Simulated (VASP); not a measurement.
# ZnCu2 (P1) in VASP: notebook, part 2 of 2

VASP 6.6.1. Earlier steps stand in the parts before.

### 5 Single point, LDA

Contents of INCAR:

```
PREC = Accurate
ENCUT = 520
EDIFF = 1E-7
ISMEAR = 1
SIGMA = 0.1
LREAL = F
LASPH = T
NELM = 100
ALGO = Normal
ISIF = 2
LWAVE = F
LCHARG = F
GGA = CA
NBANDS = 24
```

Contents of KPOINTS:

```
Automatic mesh
0
Gamma
  9 8 3
```

Contents of POSCAR:

```
ZnCu2
1.0
    2.6320600000     -0.0193700000      0.0619800000
   -1.3328100000      2.3097100000     -0.0212900000
    0.1509500000      0.0272700000      6.5212800000
Zn Cu
1 2
Direct
    0.9553100000      0.9979800000      0.0302200000
    0.3675951614      0.7277178668      0.6759413862
    0.6582300000      0.3259900000      0.3368000000
```

Potentials or basis: VASP PAW LDA potentials, release 64 (Zn, Cu).

Launch:

```sh
$ cat potpaw_LDA.64/Zn/POTCAR potpaw_LDA.64/Cu/POTCAR > POTCAR
$ mpirun -np 1 vasp_std > vasp.out
```

OUTCAR:

```text
PREC = Accurate
   ENCUT = 520
   EDIFF = 1E-7
   ISMEAR = 1
   LREAL = F
   LASPH = T
   NELM = 100
   ISIF = 2
   GGA = CA

 ion  position               nearest neighbor table
   1  0.955  0.998  0.030-   3 2.42   3 2.52   3 2.62   2 2.72   2 2.75   2 2.84
   2  0.368  0.728  0.676-   3 2.60   3 2.69   1 2.72   1 2.75   1 2.84
   3  0.658  0.326  0.337-   1 2.42   1 2.52   2 2.60   1 2.62   2 2.69

  LATTYP: Found a triclinic cell.
 ALAT       =     2.6335078421
 B/A-ratio  =     1.7468006936
 C/A-ratio  =     2.4769562885
 COS(alpha) =     0.0082275991
 COS(beta)  =     0.0304990206
 COS(gamma) =     0.8661268476

  Lattice vectors:

 A1 = (   1.2992500000,   2.2903400000,   0.0406900000)
 A2 = (  -0.0335600000,   4.6000500000,   0.0194000000)
 A3 = (   0.1509500000,   0.0272700000,   6.5212800000)

Analysis of symmetry for initial positions (statically):
=====================================================================
 Subroutine PRICEL returns:
 Original cell was already a primitive cell.

[... 167 lines left out ...]
  free energy    TOTEN  =       -11.06155461 eV

  energy without entropy =      -11.06141755  energy(sigma->0) =      -11.06150893

 E-fermi :   5.3414     XC(G=0): -12.5480

 val. band max:        5.3066331267   @ k =  -0.0000   0.3750  -0.0000
 cond. band min:       5.3580837042   @ k =   0.2222   0.3750   0.3333
 fundamental gap:      0.0514505775
 Fermi energy:         5.3414436219

 k-point     1 :       0.0000    0.0000    0.0000
  band No.  band energies     occupation
      1      -4.6376      2.00000
      2      -2.8808      2.00000
      3      -2.3902      2.00000
      4      -2.3219      2.00000
      5      -1.8710      2.00000
      6      -1.8316      2.00000
[... 637 lines left out ...]
     23      15.8153      0.00000
     24      17.1546      0.00000

 [... further k-points ...]

------------------------ aborting loop because EDIFF is reached ----------------------------------------

  FORCE on cell =-STRESS in cart. coord.  units (eV):
  Direction    XX          YY          ZZ          XY          YZ          ZX
  --------------------------------------------------------------------------------------
  -------------------------------------------------------------------------------------
  Total       -2.9776148     -3.1321718     -3.6373071      0.0611215      0.0463588     -0.2701880
  in kB     -120.9167067   -127.1930475   -147.7058743      2.4820591      1.8825633    -10.9719527
  external PRESSURE =    -131.9385428 kB  Pullay stress =       0.0000000 kB

 VOLUME and BASIS-vectors are now :
 -----------------------------------------------------------------------------
  energy-cutoff  :      520.00
  volume of cell :       39.45
      direct lattice vectors                 reciprocal lattice vectors
     2.632060000 -0.019370000  0.061980000     0.381780954  0.220215405 -0.009758070
    -1.332810000  2.309710000 -0.021290000     0.003244459  0.434809538 -0.001893341
     0.150950000  0.027270000  6.521280000    -0.003617957 -0.000673465  0.153430691

 POSITION                                       TOTAL-FORCE (eV/Angst)
 -----------------------------------------------------------------------------------
      1.18888      2.28736      0.23504         0.195878     -0.021551     -0.767376
      0.09966      1.69213      4.41529        -0.027004     -0.077451     -0.091659
      1.34886      0.74938      2.23022        -0.168874      0.099002      0.859035
 -----------------------------------------------------------------------------------
    total drift:                                0.001057     -0.000155      0.000293

  FREE ENERGIE OF THE ION-ELECTRON SYSTEM (eV)
  ---------------------------------------------------
  free  energy   TOTEN  =       -11.0615546136 eV

  energy  without entropy=      -11.0614175525  energy(sigma->0) =      -11.06150893
```

stdout:

```text
POSCAR found type information on POSCAR ZnCu
 POSCAR found :  2 types and       3 ions
 scaLAPACK will be used
 LDA part: xc-table for (Slater(with rela. corr.)+CA(PZ))
 , standard interpolation
 POSCAR, INCAR and KPOINTS ok, starting setup
 FFT: planning ... GRIDC
 FFT: planning ... GRID_SOFT
 FFT: planning ... GRID
 WAVECAR not read
 entering main loop
```

It took 3 min on 1 thread of Intel Xeon 8259CL, shared host; peak memory 0.21 GiB.

What came out:

```
Free energy            : -11.0616 eV
Pressure               : -13.2 GPa
Largest force          : 0.881 eV/Å
Band gap on the k mesh : zero (bands 17 and 18 overlap by 3.88 eV)
```

Forces in eV/Å, atoms in the order of the input:
```
Zn   0.196 -0.022 -0.767
Cu  -0.027 -0.077 -0.092
Cu  -0.169  0.099  0.859
```

Levels at points of the mesh, in eV from the Fermi level:
```csv
k point,band 15,band 16,band 17,band 18,band 19,band 20
"(0.00, 0.00, 0.00)",-2.40,-2.25,-1.99,-1.94,6.12,7.16
"(0.00, 0.50, 0.00)",-1.57,-0.67,-0.62,0.62,2.44,4.13
```

Caveat: the cell stands under tension.

### 6 Single point, LDA

This run uses another cell than the first one, of 13.22 Å³/atom.

Contents of INCAR:

```
SYSTEM = ZnCu2
PREC = Accurate
ENCUT = 520
EDIFF = 1E-7
ISMEAR = 1
SIGMA = 0.1
LREAL = .False.
LASPH = .True.
NELM = 100
ALGO = Normal
ISIF = 2
LWAVE = .False.
LCHARG = .True.
LELF = .True.
LVHAR = .True.
NBANDS = 24
```

Contents of KPOINTS:

```
Automatic mesh
0
Gamma
  9 8 3
  0 0 0
```

Contents of POSCAR:

```
ZnCu2
1.0
    2.6364394756     -0.0194022297      0.0620831283
   -1.3350276580      2.3135531186     -0.0213254244
    0.1512011652      0.0273153745      6.5321307355
Zn Cu
1 2
Direct
    0.9553100000      0.9979800000      0.0302200000
    0.3674000000      0.7276800000      0.6790100000
    0.6582300000      0.3259900000      0.3368000000
```

Potentials or basis: VASP PAW LDA potentials, release 64 (Zn, Cu).

Launch:

```sh
$ cat potpaw_LDA.64/Zn/POTCAR potpaw_LDA.64/Cu/POTCAR > POTCAR
$ mpirun -np 1 vasp_std > vasp.out
```

It took 2.6 min on 1 thread of Intel Xeon 8259CL, shared host; peak memory 0.21 GiB.

It converged, with:

```yaml
Free_energy: -11.0428 eV
Pressure: -13.6 GPa
Largest_force: 0.887 eV/Å
Band_gap_on_the_k_mesh: zero (bands 17 and 18 overlap by 3.89 eV)
```

Forces in eV/Å, atoms in the order of the input:
```
Zn   0.193 -0.018 -0.726
Cu  -0.025 -0.074 -0.140
Cu  -0.169  0.092  0.866
```

Stress tensor (GPa, compression positive):
```
-12.46   0.28  -1.04
  0.28 -13.17   0.26
 -1.04   0.26 -15.29
```

Levels at points of the mesh, in eV from the Fermi level:
```
           k point  band 15  band 16  band 17  band 18  band 19  band 20
(0.00, 0.00, 0.00)    -2.38    -2.24    -1.99    -1.94     6.16     7.07
(0.00, 0.50, 0.00)    -1.57    -0.67    -0.62     0.63     2.46     4.10
```

Caveat: the cell stands under tension.

### 7 Summary

| cell | gap on the mesh (eV) | pressure (GPa) | largest force (eV/Å) |
| --- | --- | --- | --- |
| a = 2.633, b = 2.667, c = 6.523 Å, angles 90.9, 87.3, 120.4°, 3 atoms, atomic positions A | none | -13.2 | 0.91 |
| a = 2.633, b = 2.667, c = 6.523 Å, angles 90.9, 87.3, 120.4°, 3 atoms, atomic positions B | none | -13.2 | 0.90 |
| a = 2.633, b = 2.667, c = 6.523 Å, angles 90.9, 87.3, 120.4°, 3 atoms, atomic positions C | none | -13.2 | 0.93 |
| a = 2.633, b = 2.667, c = 6.523 Å, angles 90.9, 87.3, 120.4°, 3 atoms, atomic positions D | none | -13.2 | 0.88 |
| a = 2.637, b = 2.671, c = 6.534 Å, angles 90.9, 87.3, 120.4°, 3 atoms, atomic positions E | none | -13.6 | 0.89 |

Alike in all rows: task single point; level LDA; potentials or basis VASP PAW LDA potentials, release 64 (Zn, Cu); no spin polarisation; k mesh 9 × 8 × 3; cutoff (eV) 520; smearing methfessel-paxton 0.1 eV.

Caveats: the cell stands under tension.

Total energies depend on the potentials used, so only differences within one code and one set of settings carry meaning.

The gap in the log of VASP goes by the Fermi energy; the results here count the filled bands.